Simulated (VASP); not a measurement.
# ZrO2 (I4/mmm) in VASP: a series of runs

The runs below take ZrO2 through single point, with r2SCAN.

All numbers are computed with VASP 6.6.1; they aren't measurements. Logs are shortened: lines on timing, memory, paths and dates and some standing lists are left out, and cuts for length are marked.

### 1 The cell of the first run

Symmetry: I4/mmm, No. 139, tetragonal system. The conventional cell has a = 3.599 Å, b = 3.599 Å, c = 5.242 Å, α = 90.00°, β = 90.00°, γ = 90.00°. Zr (site symmetry 4/mmm) has 8 O at 2.23 Å within 2.9 Å. O (site symmetry -4m2) has 4 Zr at 2.23 Å and 6 O at 2.54 to 2.62 Å within 2.9 Å.

### 2 Single point, r2SCAN (strain +0.000 along x and y, +0.030 along z)

Contents of POSCAR:

```
ZrO2
1.0
    0.0000000000      2.5447179886      2.6210595283
    2.5447179886      0.0000000000      2.6210595283
    2.5447179886      2.5447179886      0.0000000000
Zr O
1 2
Direct
    0.0000000000      0.0000000000      0.0000000000
    0.2500000000      0.2500000000      0.2500000000
    0.7500000000      0.7500000000      0.7500000000
```

Contents of INCAR.step1:

```
SYSTEM = ZrO2
ALGO = Normal
EDIFF = 1E-5
ENCUT = 660
GGA = PE
GGA_COMPAT = .FALSE.
ISMEAR = 0
LASPH = .TRUE.
LCHARG = .FALSE.
LREAL = .FALSE.
LWAVE = .TRUE.
NBANDS = 19
NELM = 120
PREC = Accurate
SIGMA = 0.05
```

Contents of INCAR.step2:

```
SYSTEM = ZrO2
ALGO = Normal
EDIFF = 1E-6
ENCUT = 660
GGA_COMPAT = .FALSE.
ISIF = 2
ISMEAR = 0
ISTART = 1
LASPH = .TRUE.
LCHARG = .FALSE.
LMIXTAU = .TRUE.
LREAL = .FALSE.
LWAVE = .FALSE.
METAGGA = R2SCAN
NBANDS = 19
NELM = 120
PREC = Accurate
SIGMA = 0.05
```

Contents of KPOINTS:

```
k-points
0
G
  8 8 8
  0 0 0
```

Potentials or basis: VASP PAW PBE potentials, release 64 (Zr_sv, O).

On the command line:

```bash
$ cat potpaw_PBE.64/Zr_sv/POTCAR potpaw_PBE.64/O/POTCAR > POTCAR
$ cp INCAR.step1 INCAR
$ mpirun -np 1 vasp_std > vasp.out
$ cp INCAR.step2 INCAR
$ mpirun -np 1 vasp_std > vasp.out
```

OUTCAR:

```text
SYSTEM = ZrO2
   EDIFF = 1E-6
   ENCUT = 660
   ISIF = 2
   ISMEAR = 0
   ISTART = 1
   LASPH = .TRUE.
   LREAL = .FALSE.
   METAGGA = R2SCAN
   NELM = 120
   PREC = Accurate

 ion  position               nearest neighbor table
   1  0.000  0.000  0.000-   3 2.23   2 2.23   3 2.23   2 2.23   3 2.23   3 2.23   2 2.23   2 2.23

   2  0.250  0.250  0.250-   1 2.23   1 2.23   1 2.23   1 2.23
   3  0.750  0.750  0.750-   1 2.23   1 2.23   1 2.23   1 2.23

  LATTYP: Found a body centered tetragonal cell.
 ALAT       =     3.5987746919
 C/A-ratio  =     1.4566399693

  Lattice vectors:

 A1 = (  -2.5447179886,   0.0000000000,   2.6210595283)
 A2 = (   2.5447179886,   0.0000000000,   2.6210595283)
 A3 = (   0.0000000000,   2.5447179886,  -2.6210595283)

Analysis of symmetry for initial positions (statically):
=====================================================================
 Subroutine PRICEL returns:
 Original cell was already a primitive cell.

 Routine SETGRP: Setting up the symmetry group for a
 body centered tetragonal supercell.

 Subroutine GETGRP returns: Found 16 space group operations
 (whereof 16 operations were pure point group operations)
 out of a pool of 16 trial point group operations.

The static configuration has the point symmetry D_4h.

Analysis of symmetry for dynamics (positions and initial velocities):
=====================================================================
 Subroutine PRICEL returns:
 Original cell was already a primitive cell.

 Routine SETGRP: Setting up the symmetry group for a
 body centered tetragonal supercell.

 Subroutine GETGRP returns: Found 16 space group operations
 (whereof 16 operations were pure point group operations)
 out of a pool of 16 trial point group operations.

The dynamic configuration has the point symmetry D_4h.

 Subroutine INISYM returns: Found 16 space group operations
 (whereof 16 operations are pure point group operations),
 and found     1 'primitive' translations

----------------------------------------------------------------------------------------

                                     Primitive cell

  volume of cell :      33.9458

  direct lattice vectors                    reciprocal lattice vectors
     0.000000000  2.544717989  2.621059528    -0.196485427  0.196485427  0.190762550
     2.544717989  0.000000000  2.621059528     0.196485427 -0.196485427  0.190762550
     2.544717989  2.544717989  0.000000000     0.196485427  0.196485427 -0.190762550

  length of vectors
     3.653155169  3.653155169  3.598774692     0.337051029  0.337051029  0.337051029

  position of ions in fractional coordinates (direct lattice)
     0.000000000  0.000000000  0.000000000
     0.250000000  0.250000000  0.250000000
     0.750000000  0.750000000  0.750000000

  ion indices of the primitive-cell ions
   primitive index   ion index
                 1           1
                 2           2
                 3           3

----------------------------------------------------------------------------------------

 KPOINTS: k-points

Automatic generation of k-mesh.
 Grid dimensions read from file:
 generate k-points for:    8    8    8

 Generating k-lattice:

  Cartesian coordinates                     Fractional coordinates (reciprocal lattice)
    -0.024560678  0.024560678  0.023845319     0.125000000 -0.000000000  0.000000000
     0.024560678 -0.024560678  0.023845319    -0.000000000  0.125000000  0.000000000
     0.024560678  0.024560678 -0.023845319     0.000000000  0.000000000  0.125000000

  Length of vectors
     0.042131379  0.042131379  0.042131379

  Shift w.r.t. Gamma in fractional coordinates (k-lattice)
     0.000000000  0.000000000  0.000000000

 Subroutine IBZKPT returns following result:
 ===========================================

 Found     59 irreducible k-points:

 Following reciprocal coordinates:
            Coordinates               Weight
  0.000000  0.000000  0.000000      1.000000
  0.125000 -0.000000  0.000000      8.000000
  0.250000 -0.000000  0.000000      8.000000
  0.375000 -0.000000  0.000000      8.000000
  0.500000 -0.000000  0.000000      4.000000
  0.125000  0.125000  0.000000      2.000000
[... 16 lines left out ...]
  0.250000 -0.000000  0.125000     16.000000
  0.375000 -0.000000  0.125000     16.000000
 [... further k-points ...]
   k-points           NKPTS =     59   k-points in BZ     NKDIM =     59   number of bands    NBANDS=     19
   number of dos      NEDOS =    301   number of ions     NIONS =      3
   total plane-waves  NPLWV =  30720
   dimension x,y,z NGX =    32 NGY =   32 NGZ =   30
   dimension x,y,z NGXF=    64 NGYF=   64 NGZF=   60
   ions per type =               1   2
   NGX,Y,Z   is equivalent  to a cutoff of  14.56, 14.56, 13.86 a.u.
   NGXF,Y,Z  is equivalent  to a cutoff of  29.12, 29.12, 27.72 a.u.
 SYSTEM =  ZrO2
   PREC   = accura    normal or accurate (medium, high low for compatibility)
[... 41 lines left out ...]
  energy-cutoff  :      660.00
  volume of cell :       33.95
 maximum number of plane-waves:      1320
   NGX = 15   NGY = 15   NGZ = 15

 number of electron      23.9999999 magnetization

 Free energy of the ion-electron system (eV)
  ---------------------------------------------------
  ext. energy  EPLUGINS =         0.00000000
  ---------------------------------------------------
  free energy    TOTEN  =       -45.81908337 eV

  energy without entropy =      -45.81908337  energy(sigma->0) =      -45.81908337

 E-fermi :   7.0986     XC(G=0): -12.3630

 val. band max:        6.7038972614   @ k =   0.5000   0.0000   0.5000
 cond. band min:      10.2188145236   @ k =   0.0000   0.0000   0.0000
 fundamental gap:      3.5149172622
 Fermi energy:         7.0985639577

 k-point     1 :       0.0000    0.0000    0.0000
  band No.  band energies     occupation
      1     -43.1501      2.00000
      2     -20.2459      2.00000
      3     -20.2459      2.00000
      4     -20.2280      2.00000
      5     -12.4637      2.00000
      6     -10.0297      2.00000
[... 11 lines left out ...]
     18      16.1845      0.00000
     19      21.4274      0.00000

 k-point     2 :       0.1250   -0.0000    0.0000
  band No.  band energies     occupation
      1     -43.1440      2.00000
      2     -20.3433      2.00000
      3     -20.2541      2.00000
      4     -20.2433      2.00000
      5     -12.2592      2.00000
      6     -10.1724      2.00000
[... 11 lines left out ...]
     18      15.9691      0.00000
     19      21.2189      0.00000

 k-point     3 :       0.2500   -0.0000    0.0000
  band No.  band energies     occupation
      1     -43.1294      2.00000
      2     -20.5747      2.00000
      3     -20.2738      2.00000
      4     -20.2683      2.00000
      5     -11.8154      2.00000
      6     -10.4361      2.00000
[... 11 lines left out ...]
     18      16.0237      0.00000
     19      20.5416      0.00000

 k-point     4 :       0.3750   -0.0000    0.0000
  band No.  band energies     occupation
      1     -43.1146      2.00000
      2     -20.7881      2.00000
      3     -20.2934      2.00000
      4     -20.2927      2.00000
      5     -11.5501      2.00000
      6     -10.4786      2.00000
[... 11 lines left out ...]
     18      16.3728      0.00000
     19      20.6577      0.00000

 k-point     5 :       0.5000   -0.0000    0.0000
  band No.  band energies     occupation
      1     -43.1085      2.00000
      2     -20.8720      2.00000
      3     -20.3027      2.00000
      4     -20.3014      2.00000
      5     -11.5319      2.00000
      6     -10.3917      2.00000
[... 11 lines left out ...]
     18      16.0501      0.00000
     19      21.2231      0.00000
[... 334 lines left out ...]
      2     -20.9309      2.00000
      3     -20.3889      2.00000
      4     -20.3889      2.00000
      5     -11.0581      2.00000
      6     -10.5446      2.00000
[... 11 lines left out ...]
     18      20.3847      0.00000
     19      20.6407      0.00000

 k-point    22 :       0.1250    0.0000    0.1250
  band No.  band energies     occupation
      1     -43.1418      2.00000
      2     -20.3605      2.00000
      3     -20.2715      2.00000
      4     -20.2496      2.00000
      5     -12.1823      2.00000
      6     -10.2336      2.00000
[... 11 lines left out ...]
     18      15.9042      0.00000
     19      21.3645      0.00000

 k-point    23 :       0.2500   -0.0000    0.1250
  band No.  band energies     occupation
      1     -43.1299      2.00000
      2     -20.5309      2.00000
      3     -20.2970      2.00000
      4     -20.2776      2.00000
      5     -11.7926      2.00000
      6     -10.4797      2.00000
[... 11 lines left out ...]
     18      15.9088      0.00000
     19      21.0589      0.00000

 k-point    24 :       0.3750   -0.0000    0.1250
  band No.  band energies     occupation
      1     -43.1152      2.00000
      2     -20.7277      2.00000
      3     -20.3323      2.00000
      4     -20.3079      2.00000
      5     -11.4360      2.00000
      6     -10.6108      2.00000
[... 11 lines left out ...]
     18      16.7643      0.00000
     19      20.8309      0.00000

 [... further k-points ...]
[... 5 lines left out ...]
  --------------------------------------------------------------------------------------
  -------------------------------------------------------------------------------------
  Total       -0.5846858     -0.5846858     -3.3740066      0.0000000      0.0000000      0.0000000
  in kB      -27.5960508    -27.5960508   -159.2466507      0.0000000      0.0000000      0.0000000
  external PRESSURE =     -71.4795841 kB  Pullay stress =       0.0000000 kB

 VOLUME and BASIS-vectors are now :
 -----------------------------------------------------------------------------
  energy-cutoff  :      660.00
  volume of cell :       33.95
      direct lattice vectors                 reciprocal lattice vectors
     0.000000000  2.544717989  2.621059528    -0.196485427  0.196485427  0.190762550
     2.544717989  0.000000000  2.621059528     0.196485427 -0.196485427  0.190762550
     2.544717989  2.544717989  0.000000000     0.196485427  0.196485427 -0.190762550

 POSITION                                       TOTAL-FORCE (eV/Angst)
 -----------------------------------------------------------------------------------
      0.00000      0.00000      0.00000        -0.000000      0.000000     -0.000000
      1.27236      1.27236      1.31053         0.000000      0.000000     -0.000000
      3.81708      3.81708      3.93159        -0.000000     -0.000000      0.000000
 -----------------------------------------------------------------------------------
    total drift:                                0.000000     -0.000000      0.000000

  FREE ENERGIE OF THE ION-ELECTRON SYSTEM (eV)
  ---------------------------------------------------
  free  energy   TOTEN  =       -45.8190833709 eV

  energy  without entropy=      -45.8190833709  energy(sigma->0) =      -45.81908337
```

Run time: 74 s. Hardware: 1 thread of Intel Xeon 6975P-C (Granite Rapids), shared host; peak memory 0.21 GiB.

Results:

* Free energy: -45.8191 eV
* Pressure: -7.1 GPa
* Band gap on the k mesh: 3.51 eV, indirect (least direct gap 4.01 eV)

Stress tensor (GPa, compression positive):
```
 -2.76   0.00   0.00
  0.00  -2.76   0.00
  0.00   0.00 -15.92
```

Caveat: the cell differs from its parent crystal (strain +0.000 along x and y, +0.030 along z); the PAW data sets were made with another functional, which shifts forces and pressure a little. A k mesh can miss the band edges.

### 3 Single point, r2SCAN (strain +0.015 along x and y, +0.000 along z)

Contents of POSCAR:

```
ZrO2
1.0
    0.0000000000      2.5828887584      2.5447179886
    2.5828887584      0.0000000000      2.5447179886
    2.5828887584      2.5828887584      0.0000000000
Zr O
1 2
Direct
    0.0000000000      0.0000000000      0.0000000000
    0.2500000000      0.2500000000      0.2500000000
    0.7500000000      0.7500000000      0.7500000000
```

Contents of INCAR.step1:

```
SYSTEM = ZrO2
PREC = Accurate ; ENCUT = 660
ISMEAR = 0 ; SIGMA = 0.05
LREAL = .FALSE. ; LASPH = .TRUE.
NELM = 120 ; NBANDS = 19
GGA = PE ; ALGO = Normal
EDIFF = 1E-5 ; LWAVE = .TRUE.
LCHARG = .FALSE. ; GGA_COMPAT = .FALSE.
```

Contents of INCAR.step2:

```
SYSTEM = ZrO2
PREC = Accurate ; ENCUT = 660
EDIFF = 1E-6 ; ISMEAR = 0
SIGMA = 0.05 ; LREAL = .FALSE.
LASPH = .TRUE. ; NELM = 120
ALGO = Normal ; ISIF = 2
LWAVE = .FALSE. ; LCHARG = .TRUE.
METAGGA = R2SCAN ; LMIXTAU = .TRUE.
LELF = .TRUE. ; LVHAR = .TRUE.
NBANDS = 19 ; ISTART = 1
GGA_COMPAT = .FALSE.
```

Contents of KPOINTS:

```
Automatic mesh
0
G
  8 8 8
  0 0 0
```

Potentials or basis: VASP PAW PBE potentials, release 64 (Zr_sv, O).

On the command line:

```bash
$ cat potpaw_PBE.64/Zr_sv/POTCAR potpaw_PBE.64/O/POTCAR > POTCAR
$ cp INCAR.step1 INCAR
$ mpirun -np 1 vasp_std > vasp.out
$ cp INCAR.step2 INCAR
$ mpirun -np 1 vasp_std > vasp.out
```

Run time: 94 s. Hardware: 1 thread of Intel Xeon 6975P-C (Granite Rapids), shared host; peak memory 0.2 GiB.

The run converged. Its results:

```
Free energy            : -45.8393 eV
Pressure               : -7.2 GPa
Band gap on the k mesh : 3.61 eV, indirect (least direct gap 4.06 eV)
```

Stress tensor (GPa, compression positive):
```
-9.42  0.00  0.00
 0.00 -9.42  0.00
 0.00  0.00 -2.84
```

Levels at points of the mesh, in eV from the valence-band top:
```tsv
k point	band 8	band 9	band 10	band 11	band 12	band 13	band 14	band 15	band 16	band 17
(0.00, 0.00, 0.00)	-5.25	-5.25	-0.71	-0.71	-0.52	3.61	3.73	6.85	9.49	9.49
(0.50, 0.00, 0.00)	-4.19	-2.64	-2.57	-1.77	-1.75	4.23	4.28	6.23	8.61	8.62
(0.50, 0.50, 0.00)	-3.29	-3.29	-1.63	-1.63	0.00	4.06	4.98	6.13	7.49	7.49
(0.50, 0.00, 0.50)	-3.33	-3.23	-1.69	-1.43	-0.16	4.03	4.99	5.94	7.36	7.48
```

Caveat: the cell differs from its parent crystal (strain +0.015 along x and y, +0.000 along z); the PAW data sets were made with another functional, which shifts forces and pressure a little. A k mesh can miss the band edges.

### 4 Single point, r2SCAN (strain +0.015 along x and y, +0.030 along z)

Contents of POSCAR:

```
ZrO2
1.0
    0.0000000000      2.5828887584      2.6210595283
    2.5828887584      0.0000000000      2.6210595283
    2.5828887584      2.5828887584      0.0000000000
Zr O
1 2
Direct
    0.0000000000      0.0000000000      0.0000000000
    0.2500000000      0.2500000000      0.2500000000
    0.7500000000      0.7500000000      0.7500000000
```

Contents of INCAR.step1:

```
  PREC = Accurate
  ENCUT = 660
  ISMEAR = 0
  SIGMA = 0.05
  LREAL = False
  LASPH = True
  NELM = 120
  NBANDS = 19
  GGA = PE
  ALGO = Normal
  EDIFF = 1E-5
  LWAVE = True
  LCHARG = False
  GGA_COMPAT = False
```

Contents of INCAR.step2:

```
  PREC = Accurate
  ENCUT = 660
  EDIFF = 1E-6
  ISMEAR = 0
  SIGMA = 0.05
  LREAL = False
  LASPH = True
  NELM = 120
  ALGO = Normal
  ISIF = 2
  LWAVE = False
  LCHARG = False
  METAGGA = R2SCAN
  LMIXTAU = True
  NBANDS = 19
  ISTART = 1
  GGA_COMPAT = False
```

Contents of KPOINTS:

```
Automatic mesh
0
Gamma
  8 8 8
```

On the command line:

```bash
$ cat potpaw_PBE.64/Zr_sv/POTCAR potpaw_PBE.64/O/POTCAR > POTCAR
$ cp INCAR.step1 INCAR
$ mpirun -np 1 vasp_std > vasp.out
$ cp INCAR.step2 INCAR
$ mpirun -np 1 vasp_std > vasp.out
```

Run time: 72 s. Hardware: 1 thread of Intel Xeon 6975P-C (Granite Rapids), shared host; peak memory 0.21 GiB.

The run converged. Its results:

```yaml
Free_energy: -45.7762 eV
Pressure: -13.5 GPa
Band_gap_on_the_k_mesh: 3.57 eV, indirect (least direct gap 3.99 eV)
```

Stress tensor (GPa, compression positive):
```
-11.43   0.00   0.00
  0.00 -11.43   0.00
  0.00   0.00 -17.70
```

Levels at points of the mesh, in eV from the valence-band top:
```
           k point  band 10  band 11  band 12  band 13  band 14  band 15
(0.00, 0.00, 0.00)    -0.70    -0.52    -0.52     3.57     3.69     6.68
(0.50, 0.00, 0.00)    -2.49    -1.69    -1.67     4.16     4.21     6.02
(0.50, 0.50, 0.00)    -1.44    -1.44    -0.15     3.98     4.86     5.67
(0.50, 0.00, 0.50)    -1.63    -1.39     0.00     3.99     4.88     5.85
```

Caveat: the cell differs from its parent crystal (strain +0.015 along x and y, +0.030 along z); the PAW data sets were made with another functional, which shifts forces and pressure a little.

### 5 Single point, r2SCAN (strain +0.030 along x and y, +0.015 along z)

Contents of POSCAR:

```
ZrO2
1.0
    0.0000000000      2.6210595283      2.5828887584
    2.6210595283      0.0000000000      2.5828887584
    2.6210595283      2.6210595283      0.0000000000
Zr O
1 2
Direct
    0.0000000000      0.0000000000      0.0000000000
    0.2500000000      0.2500000000      0.2500000000
    0.7500000000      0.7500000000      0.7500000000
```

Contents of INCAR.step1:

```
SYSTEM = ZrO2
PREC = Accurate ; ENCUT = 660
ISMEAR = 0 ; SIGMA = 0.05
LREAL = .FALSE. ; LASPH = .TRUE.
NELM = 120 ; NBANDS = 19
GGA = PE ; ALGO = Normal
EDIFF = 1E-5 ; LWAVE = .TRUE.
LCHARG = .FALSE. ; GGA_COMPAT = .FALSE.
```

Contents of INCAR.step2:

```
SYSTEM = ZrO2
PREC = Accurate ; ENCUT = 660
EDIFF = 1E-6 ; ISMEAR = 0
SIGMA = 0.05 ; LREAL = .FALSE.
LASPH = .TRUE. ; NELM = 120
ALGO = Normal ; ISIF = 2
LWAVE = .FALSE. ; LCHARG = .FALSE.
METAGGA = R2SCAN ; LMIXTAU = .TRUE.
NBANDS = 19 ; ISTART = 1
GGA_COMPAT = .FALSE.
```

Contents of KPOINTS:

```
Automatic mesh
0
G
  8 8 8
  0 0 0
```

On the command line:

```bash
$ cat potpaw_PBE.64/Zr_sv/POTCAR potpaw_PBE.64/O/POTCAR > POTCAR
$ cp INCAR.step1 INCAR
$ mpirun -np 1 vasp_std > vasp.out
$ cp INCAR.step2 INCAR
$ mpirun -np 1 vasp_std > vasp.out
```

Run time: 62 s. Hardware: 1 thread of Intel Xeon 6975P-C (Granite Rapids), shared host; peak memory 0.22 GiB.

The run converged. Its results:

| Item | Value |
| --- | --- |
| Free energy | -45.7295 eV |
| Pressure | -16.3 GPa |
| Band gap on the k mesh | 3.48 eV, indirect (least direct gap 3.90 eV) |

Stress tensor (GPa, compression positive):
```
-18.39   0.00   0.00
  0.00 -18.39   0.00
  0.00   0.00 -12.27
```

Levels at points of the mesh, in eV from the valence-band top:
```
           k point  band 8  band 9  band 10  band 11  band 12  band 13  band 14  band 15  band 16  band 17
(0.00, 0.00, 0.00)   -4.99   -4.99    -0.69    -0.69    -0.50     3.48     3.59     6.52     8.96     8.97
(0.50, 0.00, 0.00)   -3.98   -2.55    -2.52    -1.72    -1.71     4.05     4.10     5.84     8.15     8.16
(0.50, 0.50, 0.00)   -3.20   -3.20    -1.56    -1.56     0.00     3.90     4.74     5.73     7.11     7.11
(0.50, 0.00, 0.50)   -3.23   -3.15    -1.62    -1.37    -0.15     3.87     4.74     5.55     6.98     7.09
```

Caveat: the cell differs from its parent crystal (strain +0.030 along x and y, +0.015 along z); the PAW data sets were made with another functional, which shifts forces and pressure a little.

### 6 Overview

```tsv
cell	gap on the mesh (eV)	pressure (GPa)
a = 3.653, b = 3.653, c = 3.599 Å, angles 60.5, 60.5, 59.0°, 3 atoms	3.51	-7.1
a = 3.626, b = 3.626, c = 3.653 Å, angles 59.8, 59.8, 60.5°, 3 atoms	3.61	-7.2
a = 3.680, b = 3.680, c = 3.653 Å, angles 60.2, 60.2, 59.5°, 3 atoms	3.57	-13.5
a = 3.680, b = 3.680, c = 3.707 Å, angles 59.8, 59.8, 60.5°, 3 atoms	3.48	-16.3
```

Alike in all rows: task single point; level r2SCAN; potentials or basis VASP PAW PBE potentials, release 64 (Zr_sv, O); no spin polarisation; k mesh 8 × 8 × 8; cutoff (eV) 660; smearing gaussian 0.05 eV.

Caveats: the PAW data sets were made with another functional, which shifts forces and pressure a little.

Total energies depend on the potentials used, so only differences within one code and one set of settings carry meaning.
